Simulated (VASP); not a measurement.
Here is a VASP 6.6.1 calculation.

The input INCAR:

```
SYSTEM = CoSn2
PREC     = Accurate       ! precision mode
ENCUT    = 520            ! plane-wave cutoff, eV
EDIFF    = 1E-6           ! SCF threshold, eV
ISMEAR   = 0              ! smearing method
SIGMA    = 0.1            ! smearing width, eV
LREAL    = .False.        ! projectors in reciprocal space
LASPH    = .True.         ! aspherical terms in the spheres
NELM     = 100            ! most SCF steps
ALGO     = Fast           ! electronic algorithm
ISIF     = 2              ! what is computed and relaxed
LWAVE    = .False.        ! write WAVECAR
LCHARG   = .False.        ! write CHGCAR
GGA      = PS             ! functional
NBANDS   = 46             ! bands
```

File KPOINTS:

```
regular mesh
0
Gamma
  8 8 8
  0 0 0
```

The input POSCAR:

```
CoSn2
1.0
   -3.1989809931      3.1989809931      2.7557916352
    3.1989809931     -3.1989809931      2.7557916352
    3.1989809931      3.1989809931     -2.7557916352
Co Sn
2 4
Direct
    0.2500000000      0.2500000000      0.0000000000
    0.7500000000      0.7500000000      0.0000000000
    0.6671446524      0.1671446524      0.8342893049
    0.1671446524      0.3328553476      0.5000000000
    0.3328553476      0.8328553476      0.1657106951
    0.8328553476      0.6671446524      0.5000000000
```

Potentials or basis: VASP PAW PBE potentials, release 64 (Co, Sn_d).

Launch:

```sh
$ cat potpaw_PBE.64/Co/POTCAR potpaw_PBE.64/Sn_d/POTCAR > POTCAR
$ mpirun -np 1 vasp_std > vasp.out
```

Q: Predict the pressure.

A: -6.0 GPa.

Q: What does it give for the largest force?

A: 0.005 eV/Å.

Forces in eV/Å, atoms in the order of the input:
```
Co   0.000  0.000  0.000
Co   0.000  0.000  0.000
Sn   0.003  0.003  0.000
Sn  -0.003  0.003  0.000
Sn  -0.003 -0.003  0.000
Sn   0.003 -0.003  0.000
```

Caveat: the cell stands under tension; the PAW data sets were made with another functional, which shifts forces and pressure a little; spin-orbit coupling is left out, which moves the levels of the heavy elements; the run has no spin polarisation. Spin polarisation is off, so any magnetic state and its effect on volume and gap are missing.

Cost: the PBEsol single point behind this (6 atoms in its input) took 10 min of wall time on one MPI rank of Intel Xeon 8259CL. The host was shared with other jobs.
